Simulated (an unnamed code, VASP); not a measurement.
# Two plane-wave programs on MgS3

```
Mg S
1.0
     4.42736    0.00000    0.00000
    -2.21368    3.83421    0.00000
     0.00000    0.00000    5.06707
Mg S
1 3
Direct
  0.66667 0.33333 0.71684
  0.33333 0.66667 0.21658
  0.66667 0.33333 0.21677
  0.33333 0.66667 0.71620
```

Alike in both runs: functional PBE; k mesh 6 × 6 × 4; occupations gaussian, width 0.1 eV; no spin polarisation.

The unnamed code relaxed the structure, and its values are those at the end. VASP's run is a single point on that final structure, the one shown.

|  | VASP | unnamed code |
| --- | --- | --- |
| version | VASP 6.6.1 | unnamed code |
| potentials or method | VASP PAW PBE potentials, release 64 (Mg, S), cutoff 600 eV | scalar-relativistic, plane waves, PAW |
| valence electrons in the cell | 20 | 28 |

The unnamed code gave:

| Quantity | Value |
| --- | --- |
| gap on the k mesh at the Fermi level (eV) | none |
| pressure (GPa) | 0.0 |

Question: What did VASP give for the same quantities?

Answer: gap on the k mesh at the Fermi level (eV): none; pressure (GPa): -0.1.

A gap of «none» marks a metal or a gap that the smearing closes. VASP's potentials hold 20 valence electrons a cell and the unnamed code's 28, so a difference there can come from the potentials and not from the codes.

How long it took:

|  | unnamed code | VASP |
| --- | --- | --- |
| wall time | 39 s | not given |
| run on | 1 thread | 1 core |
| processor | Intel Xeon Platinum 8488C (Sapphire Rapids) | Intel Xeon 8259CL |
| launch command | `dft run input.yaml --threads 1 --pin off --max-ram 2560MiB --backend cpu --events-out ev --progress --plain --runs-dir out` | `mpirun -np 1 vasp_std > vasp.out` |

Each time is that of a single run on a host shared with other jobs, which can slow it. The unnamed code's time covers its whole relaxation, of 10 steps. The unnamed code was a development build.
